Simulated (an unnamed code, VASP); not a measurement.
CdTe: VASP beside the unnamed code

```xyz
2
Lattice="0.0000 3.3456 3.3456 3.3456 0.0000 3.3456 3.3456 3.3456 0.0000" Properties=species:S:1:pos:R:3 pbc="T T T"
Cd    0.0000    0.0000    0.0000
Te    1.6728    1.6728    1.6728
```

Change from the starting cell: hydrostatic strain +2.0%.

Alike in both runs: task single point; functional HSE06; k mesh 4 × 4 × 4; no spin polarisation.

```csv
,VASP,unnamed code
version,VASP 6.6.1,unnamed code
potentials or method,"VASP PAW PBE potentials, release 64 (Cd, Te)","plane waves, PAW"
plane-wave cutoff (eV),520,420
occupations,"gaussian, width 0.01 eV",fixed
valence electrons in the cell,18,36
```

VASP gave:

| Item | Value |
| --- | --- |
| gap on the k mesh at the Fermi level (eV) | 1.25 |
| pressure (GPa) | -1.9 |

Problem. What did the unnamed code give for the same quantities?

Solution. gap on the k mesh at the Fermi level (eV): 1.32; pressure (GPa): -1.9.

VASP's potentials hold 18 valence electrons a cell and the unnamed code's 36, so a difference there can come from the potentials and not from the codes. The unnamed code's warnings: stress exchange threshold loose, stress scf threshold loose.

Neither program's run includes spin-orbit coupling.

Cost of the runs:

|  | VASP | unnamed code |
| --- | --- | --- |
| wall time | not given | 12 s |
| run on | 1 core | 2 threads |
| processor | Intel Xeon Platinum 8488C (Sapphire Rapids) | AMD EPYC 7R13 (Zen 3) |
| GPUs | none | 1 NVIDIA H100 GPU |
| launch command | `mpirun -np 1 vasp_std > vasp.out` | not recorded |

Each run was timed once on a shared host, so it is rough. A time includes anything else that the run computed. The unnamed code was a development build. These times show the scale of the cost.
